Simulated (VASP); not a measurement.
Al3B2As5, 10 atoms in the cell. It takes space group R3m (No. 160, trigonal). Conventional cell: a = 3.718 Å, b = 3.718 Å, c = 45.531 Å, α = 90.00°, β = 90.00°, γ = 120.00°. Within 3.0 Å of Al (site symmetry 3m) lie 4 As at 2.28 Å. Within 3.0 Å of Al (site symmetry 3m) lie 4 As at 2.28 Å. Within 3.0 Å of Al (site symmetry 3m) lie 4 As at 2.28 Å. B (site symmetry 3m) has 4 As at 2.28 Å within 3.0 Å. B (site symmetry 3m) has 4 As at 2.28 Å within 3.0 Å. Within 3.0 Å of As (site symmetry 3m) lie 4 Al at 2.28 Å. Within 3.0 Å of As (site symmetry 3m) lie 4 Al at 2.28 Å. Within 3.0 Å of As (site symmetry 3m) lie 3 Al at 2.28 Å and 1 B at 2.28 Å. 

| Quantity | Value |
| --- | --- |
| Program | VASP 6.6.1 |
| Task | single point |
| Functional | PBE |
| Potentials or basis | VASP PAW PBE potentials, release 64 (Al, B, As) |
| Cutoff | 520 eV |
| k mesh | 6 × 6 × 6 |
| Occupations | gaussian, width 0.1 eV |
| Spin | no spin polarisation |
| Dipole correction | no |
| Further INCAR settings | ALGO = Normal; EDIFF = 1e-07; NBANDS = 31 |

Potentials or basis: VASP PAW PBE potentials, release 64 (Al, B, As).

The run is started by

```bash
$ cat potpaw_PBE.64/Al/POTCAR potpaw_PBE.64/B/POTCAR potpaw_PBE.64/As/POTCAR > POTCAR
$ mpirun -np 1 vasp_std > vasp.out
```

Hardware: 1 thread of AMD EPYC 9R45 (Zen 5) (shared host).

Estimate the wall time of this run.

Run time: 40 min on 1 thread of AMD EPYC 9R45 (Zen 5) (shared host), peak memory 2.6 GiB. Counts: scf iterations 16, k points 32.
